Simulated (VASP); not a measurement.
Input of a VASP 6.6.1 run:

File INCAR:

```
PREC = Accurate ; ENCUT = 500
EDIFF = 1E-6 ; ISMEAR = 0
SIGMA = 0.1 ; LREAL = False
LASPH = True ; NELM = 120
ALGO = Normal ; ISIF = 2
LWAVE = False ; LCHARG = False
GGA = PE ; NBANDS = 23
GGA_COMPAT = False
```

File KPOINTS:

```
Automatic mesh
0
Gamma
  6 6 6
```

POSCAR

```
CsNbSi2
1.0
   -2.0303478700      2.0303478700      7.0471279900
    2.0303478700     -2.0303478700      7.0471279900
    2.0303478700      2.0303478700     -7.0471279900
Cs Nb Si
1 1 2
Direct
    0.7500000000      0.2500000000      0.5000000000
    0.0000000000      0.0000000000      0.0000000000
    0.4219872300      0.4219872300      0.0000000000
    0.5780127700      0.5780127700      0.0000000000
```

Potentials or basis: VASP PAW PBE potentials, release 64 (Cs_sv, Nb_sv, Si).

The run is started by

```bash
$ cat potpaw_PBE.64/Cs_sv/POTCAR potpaw_PBE.64/Nb_sv/POTCAR potpaw_PBE.64/Si/POTCAR > POTCAR
$ mpirun -np 1 vasp_std > vasp.out
```

What does it give for the band gap on the k mesh?

Zero (bands 15 and 16 overlap by 0.57 eV).

What does it give for the largest force?

0.018 eV/Å.

Predict the pressure.

-3.3 GPa.

Stress tensor (GPa, compression positive):
```
-12.21   0.00   0.00
  0.00 -12.21   0.00
  0.00   0.00  14.57
```

Caveat: the stress differs along the axes, from -12 to 15 GPa; spin-orbit coupling is left out, which moves the levels of the heavy elements.

Time and hardware: the PBE single point behind this (4 atoms in its input) needed 3.4 min (wall time) on one MPI rank of Intel Xeon 8481C. The host was shared with other jobs.
